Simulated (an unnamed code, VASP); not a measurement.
# Two plane-wave programs on Al

```
Al
1.0
    -4.04796    4.04796    0.00000
    -4.04796    0.00000    4.04796
     0.00000    4.04796    4.04796
Al
8
Direct
  0.98545 0.00000 0.00000
  0.50000 0.00000 0.00000
  0.00000 0.50000 0.00000
  0.00000 0.00000 0.50000
  0.50000 0.50000 0.00000
  0.50000 0.00000 0.50000
  0.00000 0.50000 0.50000
  0.50000 0.50000 0.50000
```

Alike in both runs: task single point; functional PBE; dispersion D3(BJ); k mesh 10 × 10 × 10; occupations gaussian, width 0.15 eV; no spin polarisation.

```csv
,VASP,unnamed code
version,VASP 6.6.1,unnamed code
potentials or method,"VASP PAW PBE potentials, release 64 (Al)","scalar-relativistic, plane waves, PAW"
plane-wave cutoff (eV),520,420
valence electrons in the cell,24,24
```

|  | VASP | unnamed code | unnamed code less VASP |
| --- | --- | --- | --- |
| gap on the k mesh at the Fermi level (eV) | none | none | - |
| pressure (GPa) | -3.7 | -3.7 | +0.04 |
| traceless stress, the component that is largest in VASP (GPa) | -0.05 | -0.05 | 0.000 |
| rms of the force components (eV/Å) | 0.099 | 0.099 | 0.0000 |

Atom by atom the forces differ by 0.000 eV/Å (rms over components). A gap of «none» marks a metal or a gap that the smearing closes.

Run times:

|  | VASP | unnamed code |
| --- | --- | --- |
| wall time | not given | 15 s |
| run on | 1 core | 2 threads |
| processor | Intel Xeon 6975P-C (Granite Rapids) | Intel Xeon Platinum 8259CL (Skylake/Cascade Lake) |
| launch command | `mpirun -np 1 vasp_std > vasp.out` | `dft run input.yaml --threads 2 --pin off --max-ram 5120MiB --backend cpu --events-out ev --progress --plain --runs-dir out` |

Each run was timed once on a shared host, so it is rough. A time includes anything else that the run computed. The unnamed code was a development build. These times show the scale of the cost.
